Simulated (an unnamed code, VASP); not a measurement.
## One calculation of Li2S, two programs

```
S Li
1.0
     0.00000    2.75994    2.88510
     2.75994    0.00000    2.88510
     2.75994    2.75994    0.00000
S Li
1 2
Direct
  0.00000 0.00000 0.00000
  0.25000 0.25000 0.25000
  0.75000 0.75000 0.75000
```

Change from the starting cell: epitaxial_xy strain -3.0%.

Alike in both runs: task single point; functional HSE06; k mesh 6 × 6 × 6; no spin polarisation.

|  | VASP | unnamed code |
| --- | --- | --- |
| version | VASP 6.6.1 | unnamed code |
| potentials or method | VASP PAW PBE potentials, release 64 (S, Li_sv) | plane waves, PAW |
| plane-wave cutoff (eV) | 520 | 420 |
| occupations | gaussian, width 0.01 eV | fixed |
| valence electrons in the cell | 12 | 12 |

The unnamed code gave:

```
gap on the k mesh at the Fermi level (eV) : 4.18
```

Task: What did VASP give for the same quantities?

Result: gap on the k mesh at the Fermi level (eV): 4.17.

The unnamed code's warnings: stress exchange threshold loose, stress scf threshold loose.

Noted on VASP's run: the cutoff is short for stress, so the pressure is rough.

How long it took:

|  | VASP | unnamed code |
| --- | --- | --- |
| wall time | not given | 47 s |
| run on | 1 core | 2 threads |
| processor | AMD EPYC 7R43 (Zen 3) | Arm Neoverse V1 |
| launch command | `mpirun -np 1 vasp_std > vasp.out` | `dft run input.yaml --threads 2 --pin off --max-ram 2211MiB --backend cpu --events-out ev --progress --plain --runs-dir out` |

Each run was timed once on a shared host, so it is rough. A time includes anything else that the run computed. The unnamed code was a development build. These times show the scale of the cost.
